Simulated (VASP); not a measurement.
Here is a VASP 6.6.1 calculation.

The input INCAR:

```
PREC     = Accurate       # precision mode
ENCUT    = 520            # plane-wave cutoff, eV
EDIFF    = 1E-8           # SCF threshold, eV
ISMEAR   = -1             # smearing method
SIGMA    = 0.08           # smearing width, eV
LREAL    = F              # projectors in reciprocal space
LASPH    = T              # aspherical terms in the spheres
NELM     = 120            # most SCF steps
ALGO     = Normal         # electronic algorithm
ISIF     = 2              # what is computed and relaxed
LWAVE    = F              # write WAVECAR
LCHARG   = F              # write CHGCAR
GGA      = PE             # functional
LEFG     = T            
NBANDS   = 15             # bands
GGA_COMPAT= F
```

File KPOINTS:

```
Automatic mesh
0
Gamma
  17 17 10
```

The input POSCAR:

```
Fe
1.0
    2.4098160095      0.0000000000      0.0000000000
   -1.2049080047      2.0869618826      0.0000000000
    0.0000000000      0.0000000000      3.8419344700
Fe
2
Direct
    0.3333333333      0.6666666667      0.2500000000
    0.6666666667      0.3333333333      0.7500000000
```

Potentials or basis: VASP PAW PBE potentials, release 64 (Fe).

The run is started by

```bash
$ cat potpaw_PBE.64/Fe/POTCAR > POTCAR
$ mpirun -np 1 vasp_std > vasp.out
```

(1) Estimate the band gap on the k mesh.

(2) What does it give for the pressure?

Answers

(1) zero (band 8 reaches 8.46 eV, above the bottom of band 9 at 6.46 eV).

(2) 17.1 GPa.

Caveat: the cell differs from its parent crystal (equal xx and yy strain of -1 %); without QUAD_EFG the Cq values of the log hold for a quadrupole moment of 1 mb, not for the nuclei; the run has no spin polarisation.

The VASP run behind this (2 atoms in its input) needed 58 s of wall time on one MPI rank of Intel Xeon 6975P-C. The host was shared with other jobs.
